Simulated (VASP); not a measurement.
SnO2: single point with PBE

The system is SnO2.

```
Sn O
1.0
     4.70559    0.00000    0.00000
     0.00000    4.70560    0.00000
     0.00000    0.00000    3.40826
Sn O
2 4
Direct
  0.50000 0.50000 0.50000
  0.00000 0.00000 0.00000
  0.33587 0.33592 0.00000
  0.83587 0.16408 0.50000
  0.16413 0.83592 0.50000
  0.66413 0.66408 0.00000
```

This cell differs from its parent crystal: atoms shifted along a free coordinate, c/a of the conventional cell at fixed volume 0.7243.

```yaml
Program: VASP 6.6.1
Task: single point
Functional: PBE
Potentials_or_basis: VASP PAW PBE potentials, release 64 (Sn_d, O)
Cutoff: 520 eV
k_mesh: 6 × 6 × 8
Occupations: gaussian, width 0.05 eV
Spin: no spin polarisation
Dipole_correction: no
Further_INCAR_settings: ALGO = Normal; EDIFF = 1e-06; NBANDS = 35
```

```json
{"Pressure": "8.4 GPa", "Largest force": "4.883 eV/Å", "Band gap on the k mesh": "0.48 eV"}
```

Forces in eV/Å, atoms in the order of the input:
```
Sn   0.000  0.000  0.000
Sn   0.000  0.000  0.000
O   -3.453 -3.452  0.000
O   -3.453  3.452  0.000
O    3.453 -3.452  0.000
O    3.453  3.452  0.000
```

Stress tensor (GPa, compression positive):
```
10.37  0.00  0.00
 0.00 10.36  0.00
 0.00  0.00  4.50
```

Levels at points of the mesh, in eV from the valence-band top:
| k point | band 23 | band 24 | band 25 | band 26 | band 27 | band 28 | band 29 | band 30 |
| --- | --- | --- | --- | --- | --- | --- | --- | --- |
| (0.00, 0.00, 0.00) | -1.25 | -0.35 | -0.35 | 0.00 | 0.48 | 3.80 | 5.84 | 5.84 |
| (0.50, 0.00, 0.00) | -1.23 | -1.23 | -0.66 | -0.66 | 3.51 | 3.51 | 5.90 | 5.90 |
| (0.00, 0.50, 0.00) | -1.23 | -1.23 | -0.66 | -0.66 | 3.51 | 3.51 | 5.90 | 5.90 |
| (0.50, 0.50, 0.00) | -0.82 | -0.82 | -0.60 | -0.60 | 2.98 | 2.98 | 6.42 | 6.42 |
| (0.00, 0.00, 0.50) | -1.36 | -1.36 | -1.34 | -1.34 | 6.09 | 6.09 | 8.99 | 8.99 |
| (0.50, 0.00, 0.50) | -0.88 | -0.88 | -0.04 | -0.04 | 6.51 | 6.51 | 7.19 | 7.19 |
| (0.00, 0.50, 0.50) | -0.88 | -0.88 | -0.04 | -0.04 | 6.51 | 6.51 | 7.19 | 7.19 |
| (0.50, 0.50, 0.50) | -1.28 | -1.28 | -0.61 | -0.61 | 5.70 | 5.70 | 7.63 | 7.63 |

It took 72 s on 1 thread of Intel(R) Xeon(R) 6975P-C (Granite Rapids), on a shared host, peak memory 0.29 GiB.

Caveat: the stress differs along the axes, from 4 to 10 GPa; semilocal functionals underestimate gaps, and a narrow one can read as zero; spin-orbit coupling is left out, which moves the levels of the heavy elements; forces of over 1 eV/Å act on the atoms, so gaps and moduli don't describe the material at rest.
